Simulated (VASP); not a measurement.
A run of VASP 6.6.1 is set up as follows.

The input INCAR:

```
PREC     = Accurate       # precision mode
ENCUT    = 520            # plane-wave cutoff, eV
EDIFF    = 1E-6           # SCF threshold, eV
ISMEAR   = 0              # smearing method
SIGMA    = 0.05           # smearing width, eV
LREAL    = False          # projectors in reciprocal space
LASPH    = True           # aspherical terms in the spheres
NELM     = 120            # most SCF steps
ALGO     = Normal         # electronic algorithm
ISIF     = 2              # what is computed and relaxed
LWAVE    = False          # write WAVECAR
LCHARG   = True           # write CHGCAR
LDIPOL   = True         
IDIPOL   = 3            
DIPOL    = 0.5 0.5 0.374
GGA      = PE             # functional
IVDW     = 12             # dispersion correction
LELF     = True           # ELF
LVHAR    = True         
LVACPOTAV= True         
NBANDS   = 26             # bands
GGA_COMPAT= False        
NELMDL   = -8
```

KPOINTS

```
Automatic mesh
0
Gamma
  9 9 1
```

Contents of POSCAR:

```
GaN
1.0
    3.2065727982      0.0000000000      0.0000000000
   -1.6032863991      2.7769735023      0.0000000000
    0.0000000000      0.0000000000     17.5000000000
Ga N
2 2
Direct
    0.3333333333      0.6666666667      0.2571428571
    0.3333333333      1.1666666667      0.4914285714
    0.6666666667      0.3333333333      0.2571428571
    0.0000000000      1.5000000000      0.4914285714
```

Potentials or basis: VASP PAW PBE potentials, release 64 (Ga_d, N).

Run with:

```console
$ cat potpaw_PBE.64/Ga_d/POTCAR potpaw_PBE.64/N/POTCAR > POTCAR
$ mpirun -np 1 vasp_std > vasp.out
```

Predict the band gap on the k mesh.

1.82 eV (least direct gap 2.18 eV).

Estimate the largest force.

0.077 eV/Å.

Forces in eV/Å, atoms in the order of the input:
```
Ga  -0.005 -0.003  0.077
Ga   0.005  0.003 -0.077
N   -0.023 -0.013  0.004
N    0.023  0.013 -0.004
```

Caveat: the cell differs from its parent crystal (layers slid over each other).

Timing: the PBE+D3(BJ) single point behind this (4 atoms in its input) needed 4.8 min of wall time on one MPI rank of Intel Xeon 8259CL. The host was shared with other jobs, which can slow a run.
